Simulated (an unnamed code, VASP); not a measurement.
**Cd: VASP beside the unnamed code**

```
Cd
1.0
     3.02782    0.00000    0.00000
    -1.51391    2.62217    0.00000
     0.00000    0.00000   11.59472
Cd
4
Direct
  0.00000 0.00000 0.00000
  0.33333 0.66667 0.25000
  0.00000 0.00000 0.50000
  0.66667 0.33333 0.75000
```

Alike in both runs: functional PBE; k mesh 18 × 18 × 4; occupations gaussian, width 0.1 eV; no spin polarisation.

The unnamed code relaxed the structure, and its values are those at the end. VASP's run is a single point on that final structure, the one shown.

|  | VASP | unnamed code |
| --- | --- | --- |
| version | VASP 6.6.1 | unnamed code |
| potentials or method | VASP PAW PBE potentials, release 64 (Cd) | scalar-relativistic, plane waves, PAW |
| plane-wave cutoff (eV) | 520 | 420 |
| valence electrons in the cell | 48 | 80 |

```tsv
	VASP	unnamed code	unnamed code less VASP
gap on the k mesh at the Fermi level (eV)	none	none	-
pressure (GPa)	0.2	0.0	-0.29
```

A gap of «none» marks a metal or a gap that the smearing closes. With one functional, cell and mesh, what is left measures potentials, basis and numerics. VASP's potentials hold 48 valence electrons a cell and the unnamed code's 80, so a difference there can come from the potentials and not from the codes.

Cost of the runs:

- unnamed code: 112 s of wall time on 1 thread of an Arm Neoverse V2, started by `dft run input.yaml --threads 1 --pin off --max-ram 2560MiB --backend cpu --events-out ev --progress --plain --runs-dir out`.

Each run was timed once on a host shared with other jobs, which can slow it. The unnamed code's time covers its whole relaxation, of 6 steps. The unnamed code was a development build. These times show the scale of the cost.
